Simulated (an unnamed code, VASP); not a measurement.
# One calculation of Li2H7, two programs

Contents of INCAR:

```
PREC = Accurate
ENCUT = 600
EDIFF = 1E-6
ISMEAR = 0
SIGMA = 0.1
LREAL = False
LASPH = True
NELM = 80
ALGO = Normal
ISIF = 3
LWAVE = False
LCHARG = False
GGA = PE
IBRION = 2
NSW = 90
EDIFFG = -0.04
```

File KPOINTS:

```
Automatic mesh
0
Gamma
  6 6 4
```

The input POSCAR:

```
Li2H7
1.0
    2.0468971000     -3.5981762900      0.0000000000
    2.0468971000      3.5981762900      0.0000000000
   -1.5258644500      0.0000000000      5.2898261800
Li H
2 7
Direct
    0.8934290400      0.8934290400      0.2283421200
    0.1065709600      0.1065709600      0.7716578800
    0.0000000000      0.5000000000      0.5000000000
    0.5000000000      0.0000000000      0.5000000000
    0.5364056200      0.2070907600      0.1551254200
    0.4635943800      0.7929092400      0.8448745800
    0.7929092400      0.4635943800      0.8448745800
    0.2070907600      0.5364056200      0.1551254200
    0.5000000000      0.5000000000      0.5000000000
```

Input for the unnamed code:

```yaml
crystal:
  lattice:
    - [2.0468971, -3.59817629, 0.0]
    - [2.0468971, 3.59817629, 0.0]
    - [-1.52586445, 0.0, 5.28982618]
  atoms:
    - { symbol: Li, position: [0.89342904, 0.89342904, 0.22834212] }
    - { symbol: Li, position: [0.10657096, 0.10657096, 0.77165788] }
    - { symbol: H, position: [0.0, 0.5, 0.5] }
    - { symbol: H, position: [0.5, 0.0, 0.5] }
    - { symbol: H, position: [0.53640562, 0.20709076, 0.15512542] }
    - { symbol: H, position: [0.46359438, 0.79290924, 0.84487458] }
    - { symbol: H, position: [0.79290924, 0.46359438, 0.84487458] }
    - { symbol: H, position: [0.20709076, 0.53640562, 0.15512542] }
    - { symbol: H, position: [0.5, 0.5, 0.5] }
basis:
  ecutwfc: 420
kpoints:
  mp_grid: { grid: [6, 6, 4] }
hamiltonian:
  xc: pbe
scf:
  occupations: { method: gaussian, width: 0.1 }
  lower_state_search: "off"
output:
  forces: true
  stress: true
  eigenvalues: true
relax:
  adjacent_minimum: "off"
  f_tol: 0.04
  max_steps: 70
  cell: { stress_tol: 0.4 }
```

Change from the starting cell: species swapped into the Hf2Ni7 type (C2/m, No. 12).

Alike in both runs: task relaxation of cell and atoms; functional PBE; k mesh 6 × 6 × 4; occupations gaussian, width 0.1 eV; no spin polarisation.

|  | VASP | unnamed code |
| --- | --- | --- |
| version | VASP 6.6.1 | unnamed code |
| potentials or method | VASP PAW PBE potentials, release 64 (Li_sv, H) | scalar-relativistic, plane waves, PAW |
| plane-wave cutoff (eV) | 600 | 420 |
| valence electrons in the cell | 13 | 13 |

```csv
,VASP,unnamed code,unnamed code less VASP
"gap on the k mesh at the Fermi level, each at its own relaxed structure (eV)",none,none,-
relaxed volume (Å³/atom),6.49,6.56,+0.061
relaxed length of the cell vector where the two differ most in proportion (Å),5.691,5.793,+0.1013
```

A gap of «none» marks a metal or a gap that the smearing closes.

Noted on VASP's run: the cutoff is under 1.25 times that of the potentials, so the pressure is a little rough; the volume moved by over 15 %.

How long it took:

|  | unnamed code | VASP |
| --- | --- | --- |
| wall time | 30 s | not given |
| run on | 1 thread | 1 core |
| processor | Intel Xeon 6975P-C (Granite Rapids) | AMD EPYC 9R45 (Zen 5) |
| launch command | `dft run input.yaml --threads 1 --pin off --max-ram 2560MiB --backend cpu --events-out ev --progress --plain --runs-dir out` | `mpirun -np 1 vasp_std > vasp.out` |

Each run was timed once on a shared host, so it is rough. The unnamed code's time covers its whole relaxation, of 17 steps. The unnamed code was a development build.
